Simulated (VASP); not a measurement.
Set up this calculation in VASP 6.6.1, as the native input.

| Quantity | Value |
| --- | --- |
| Task | single point |
| Functional | PBE |
| Potentials or basis | VASP PAW PBE potentials, release 64 (Mg, Se) |
| Cutoff | 600 eV |
| k mesh | 4 × 4 × 4 |
| Occupations | gaussian, width 0.01 eV |
| Spin | no spin polarisation |
| Dipole correction | no |
| Further INCAR settings | ALGO = Normal; EDIFF = 1e-06; NBANDS = 11 |

The structure of MgSe lies in POSCAR:

```
MgSe
1.0
    0.0000000000      3.0478800222      2.8660944796
    3.0478800222      0.0000000000      2.8660944796
    3.0478800222      3.0478800222      0.0000000000
Mg Se
1 1
Direct
    0.0000000000      0.0000000000      0.0000000000
    0.2500000000      0.2500000000      0.2500000000
```

This cell differs from its parent crystal: epitaxial xy strain +2.5%.

The input as run:

INCAR

```
ALGO = Normal
EDIFF = 1E-6
ENCUT = 600
GGA = PE
GGA_COMPAT = F
ISIF = 2
ISMEAR = 0
LASPH = T
LCHARG = T
LELF = T
LREAL = F
LVHAR = T
LWAVE = F
NBANDS = 11
NELM = 120
PREC = Accurate
SIGMA = 0.01
```

KPOINTS

```
k-points
0
Gamma
  4 4 4
```

Potentials or basis: VASP PAW PBE potentials, release 64 (Mg, Se).

Command:

```console
$ cat potpaw_PBE.64/Mg/POTCAR potpaw_PBE.64/Se/POTCAR > POTCAR
$ mpirun -np 1 vasp_std > vasp.out
```

Results of the run:

```
Pressure               : 0.5 GPa
Band gap on the k mesh : 2.46 eV, direct
```

Caveat: the k points lie up to 0.46 Å⁻¹ apart; the cell differs from its parent crystal (epitaxial xy strain +2.5%).

It took 12 s on 1 thread of Intel(R) Xeon(R) Platinum 8375C CPU @ 2.90GHz (Ice Lake), on a shared host, peak memory 0.2 GiB.
